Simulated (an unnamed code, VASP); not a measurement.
**CoO: VASP beside the unnamed code**

INCAR

```
ALGO = Normal
EDIFF = 1E-6
ENCUT = 700
GGA = PE
GGA_COMPAT = F
ISIF = 2
ISMEAR = -1
ISPIN = 2
LASPH = T
LCHARG = F
LDAU = T
LDAUJ = 0 0
LDAUL = 2 -1
LDAUPRINT = 1
LDAUTYPE = 2
LDAUU = 3.32 0
LMAXMIX = 4
LORBIT = 11
LREAL = F
LWAVE = F
MAGMOM = 3 0
NBANDS = 22
NELM = 200
PREC = Accurate
SIGMA = 0.05
```

File KPOINTS:

```
k-points
0
Gamma
  14 14 14
```

File POSCAR:

```
CoO
1.0
    0.0000000000      2.3192549574      2.3192549574
    2.3192549574      0.0000000000      2.3192549574
    2.3192549574      2.3192549574      0.0000000000
Co O
1 1
Direct
    0.0000000000      0.0000000000      0.0000000000
    0.2500000000      0.2500000000      0.2500000000
```

Input for the unnamed code:

```yaml
crystal:
  lattice:
    - [0.0, 2.3192549574, 2.3192549574]
    - [2.3192549574, 0.0, 2.3192549574]
    - [2.3192549574, 2.3192549574, 0.0]
  atoms:
    - { symbol: Co, position: [0.0, 0.0, 0.0], spin: 3.0 }
    - { symbol: O, position: [0.25, 0.25, 0.25] }
basis:
  ecutwfc: 420
kpoints:
  mp_grid: { grid: [14, 14, 14] }
hamiltonian:
  xc: pbe
  hubbard: { sites: [{ species: Co, l: d, u_eff: 3.32 }] }
scf:
  occupations: { method: fermi_dirac, width: 0.05 }
output:
  forces: true
  stress: true
  eigenvalues: true
  populations: true
  eigenstates:
    nscf_kmesh: { grid: [8, 8, 8] }
    top_band: c23
    exchange_couplings: { magnetic: [{ species: Co }] }
magnetization:
  spin_polarized: true
```

Alike in both runs: task single point; functional PBE; k mesh 14 × 14 × 14; occupations fermi-dirac, width 0.05 eV; collinear spin; Hubbard terms Co d U = 3.32 eV.

```csv
,VASP,unnamed code
version,VASP 6.6.1,unnamed code
potentials or method,"VASP PAW PBE potentials, release 64 (Co_sv, O)","scalar-relativistic, plane waves, PAW"
plane-wave cutoff (eV),700,420
valence electrons in the cell,23,23
```

VASP gave:

```
gap on the k mesh at the Fermi level (eV)                     : 0.41
least direct gap on the mesh (eV)                             : 0.41
pressure (GPa)                                                : -1.2
net moment per atom (μB)                                      : 1.50
size of the moment on the site where the two differ most (μB) : 2.62
```

**Question.** Estimate the unnamed code's values.

**Answer.** gap on the k mesh at the Fermi level (eV): 0.43; least direct gap on the mesh (eV): 0.43; pressure (GPa): 0.0; net moment per atom (μB): 1.50; size of the moment on the site where the two differ most (μB): 2.48.

Site moments also hang on the region over which each program counts them. The programs project onto different local orbitals, so the same U acts differently, and such runs can settle in different states.

Time and hardware:

|  | VASP | unnamed code |
| --- | --- | --- |
| wall time | not given | 105 s |
| run on | 1 core | 1 thread |
| processor | AMD EPYC 7R43 (Zen 3) | Intel Xeon at 2.7 GHz |
| launch command | `mpirun -np 1 vasp_std > vasp.out` | `dft run input.yaml --threads 1 --pin off --max-ram 2560MiB --backend cpu --events-out ev --progress --plain --runs-dir out` |

Each run was timed once on a host shared with other jobs, which can slow it. A run may also have computed things that aren't shown. The unnamed code was a development build.
